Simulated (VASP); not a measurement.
Write the native input for VASP 6.6.1 that does the following.

```yaml
Task: dielectric tensor
Functional: LDA
Potentials_or_basis: VASP PAW LDA potentials, release 64 (La, Ga_d, O)
Cutoff: 520 eV
k_mesh: 5 × 5 × 5
Occupations: gaussian, width 0.01 eV
Spin: no spin polarisation
Dipole_correction: no
Further_INCAR_settings: ALGO = Normal; EDIFF = 1e-08
```

The structure of LaGaO3 lies in POSCAR:

```
LaGaO3
1.0
    3.9134560000      0.0000000000      0.0000000000
    0.0000000000      3.9134560000      0.0000000000
    0.0000000000      0.0000000000      3.9134560000
La Ga O
1 1 3
Direct
    0.5000000000      0.5000000000      0.5000000000
    0.0000000000      0.0000000000      0.0000000000
    0.0000000000      0.5000000000      0.0000000000
    0.0000000000      0.0000000000      0.5000000000
    0.5000000000      0.0000000000      0.0000000000
```

These files were run (other wordings do the same):

INCAR

```
ALGO = Normal ; EDIFF = 1E-8
ENCUT = 520 ; GGA_COMPAT = F
ISIF = 2 ; ISMEAR = 0
LASPH = T ; LCHARG = F
LEPSILON = T ; LMAXMIX = 6
LREAL = F ; LWAVE = F
NELM = 200 ; PREC = Accurate
SIGMA = 0.01
```

KPOINTS

```
k-points
0
Gamma
  5 5 5
```

Potentials or basis: VASP PAW LDA potentials, release 64 (La, Ga_d, O).

Run with:

```console
$ cat potpaw_LDA.64/La/POTCAR potpaw_LDA.64/Ga_d/POTCAR potpaw_LDA.64/O/POTCAR > POTCAR
$ mpirun -np 1 vasp_std > vasp.out
```

It gave:

- Band gap on the k mesh: 3.34 eV (least direct gap 3.54 eV)
- Electronic dielectric tensor (diagonal): 5.21
- Born charges (mean of the diagonal): La +4.59; Ga +3.19; O -2.59 e

Caveat: spin-orbit coupling is left out, which moves the levels of the heavy elements; an odd mesh through Γ misses points on the zone boundary, where band edges can lie.

Wall time 8.4 min on 1 thread of Intel Xeon 8481C, on a shared host, peak memory 0.22 GiB.
